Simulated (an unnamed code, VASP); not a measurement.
# In3SbAs2: VASP beside the unnamed code

```
CELL_PARAMETERS angstrom
-2.21374 6.64060 3.12598
2.21374 -6.64060 3.12598
2.21374 6.64060 -3.12598
ATOMIC_POSITIONS crystal
As 0.33245 0.00072 0.33173
As 0.66899 0.00072 0.66827
In 0.56452 0.73927 0.82525
In 0.91402 0.73927 0.17475
In 0.27207 0.77207 0.50000
Sb 0.99795 0.99795 0.00000
```

Alike in both runs: task single point; functional PBE; k mesh 8 × 8 × 8; occupations fermi-dirac, width 0.02 eV; no spin polarisation.

|  | VASP | unnamed code |
| --- | --- | --- |
| version | VASP 6.6.1 | unnamed code |
| potentials or method | VASP PAW PBE potentials, release 64 (As, In_d, Sb) | plane waves, PAW |
| plane-wave cutoff (eV) | 520 | 420 |
| valence electrons in the cell | 54 | 84 |

The unnamed code gave:

* pressure (GPa): 1.8
* rms of the force components (eV/Å): 0.007

Question: Which values does VASP return?

Answer: Pressure (GPa): 1.8; rms of the force components (eV/Å): 0.008.

VASP's potentials hold 54 valence electrons a cell and the unnamed code's 84, so a difference there can come from the potentials and not from the codes.

Neither program's run includes spin-orbit coupling.

Time and hardware:

- unnamed code: 30 s of wall time on 4 threads of an Arm Neoverse V2, started by `dft run input.yaml --threads 4 --pin off --max-ram 6451MiB --backend cpu --events-out ev --progress --plain --runs-dir out`.

Each run was timed once on a host shared with other jobs, which can slow it. A time includes anything else that the run computed. The unnamed code was a development build. These times show the scale of the cost.
